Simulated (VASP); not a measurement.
# CdO: single point with LDA

The system is CdO.

```
Cd O
1.0
     0.00000    2.31700    2.31700
     2.31700    0.00000    2.31700
     2.31700    2.31700    0.00000
Cd O
1 1
Direct
  0.00000 0.00000 0.00000
  0.50000 0.50000 0.50000
```

```yaml
Program: VASP 6.6.1
Task: single point
Functional: LDA
Potentials_or_basis: VASP PAW LDA potentials, release 64 (Cd_sv_GW, O)
Cutoff: 700 eV
k_mesh: 14 × 14 × 14
Occupations: gaussian, width 0.1 eV
Spin: no spin polarisation
Dipole_correction: no
Further_INCAR_settings: ALGO = Normal; EDIFF = 1e-06; NBANDS = 20
```

```yaml
Pressure: 0.2 GPa
Band_gap_on_the_k_mesh: zero (bands 13 and 14 overlap by 0.41 eV)
```

Levels at points of the mesh, in eV from the Fermi level:
| k point | band 9 | band 10 | band 11 | band 12 | band 13 | band 14 | band 15 | band 16 | band 17 | band 18 |
| --- | --- | --- | --- | --- | --- | --- | --- | --- | --- | --- |
| (0.00, 0.00, 0.00) | -6.55 | -6.55 | -1.69 | -1.69 | -1.69 | -0.52 | 14.23 | 17.05 | 17.05 | 17.05 |
| (0.50, 0.00, 0.00) | -6.25 | -6.25 | -4.06 | -0.11 | -0.11 | 4.17 | 7.35 | 11.70 | 11.70 | 17.92 |
| (0.50, 0.50, 0.00) | -6.09 | -5.69 | -4.85 | -2.71 | -2.71 | 3.74 | 8.41 | 11.15 | 13.30 | 13.30 |

It took 62 s on 1 thread of Intel(R) Xeon(R) Platinum 8259CL CPU @ 2.50GHz (Skylake/Cascade Lake) (shared host), peak memory 0.22 GiB.

Caveat: semilocal functionals underestimate gaps, and a narrow one can read as zero.
